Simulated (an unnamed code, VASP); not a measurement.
**TiO2 in VASP and in the unnamed code**

```xyz
6
Lattice="-1.9520 1.9520 5.2105 1.9520 -1.9520 5.2105 1.9520 1.9520 -5.2105" Properties=species:S:1:pos:R:3 pbc="T T T"
Ti    0.0000    0.0000    0.0000
Ti    0.0000    1.9520    2.6053
O     0.0000    0.0000    8.3245
O     0.0000    0.0000    2.0965
O     0.0000    1.9520    4.7018
O     0.0000    1.9520    0.5087
```

Alike in both runs: task relaxation of cell and atoms; functional PBE; k mesh 8 × 8 × 8; occupations gaussian, width 0.1 eV; no spin polarisation.

|  | VASP | unnamed code |
| --- | --- | --- |
| version | VASP 6.6.1 | unnamed code |
| potentials or method | VASP PAW PBE potentials, release 64 (Ti_sv, O), cutoff 600 eV | scalar-relativistic, plane waves, PAW |
| valence electrons in the cell | 48 | 48 |

|  | VASP | unnamed code | unnamed code less VASP |
| --- | --- | --- | --- |
| gap on the k mesh at the Fermi level, each at its own relaxed structure (eV) | 2.14 | 2.16 | +0.027 |
| relaxed volume (Å³/atom) | 11.69 | 11.67 | -0.015 |
| relaxed length of the cell vector where the two differ most in proportion (Å) | 5.545 | 5.544 | -0.0008 |

Time and hardware:

- unnamed code: 56 s of wall time on 1 thread of an Intel Xeon Platinum 8259CL (Skylake/Cascade Lake), started by `dft run input.yaml --threads 1 --pin off --max-ram 2560MiB --backend cpu --events-out ev --progress --plain --runs-dir out`.

Each time is that of a single run on a shared host, so it is rough. The unnamed code's time covers its whole relaxation, of 7 steps. The unnamed code was a development build. These times show the scale of the cost.
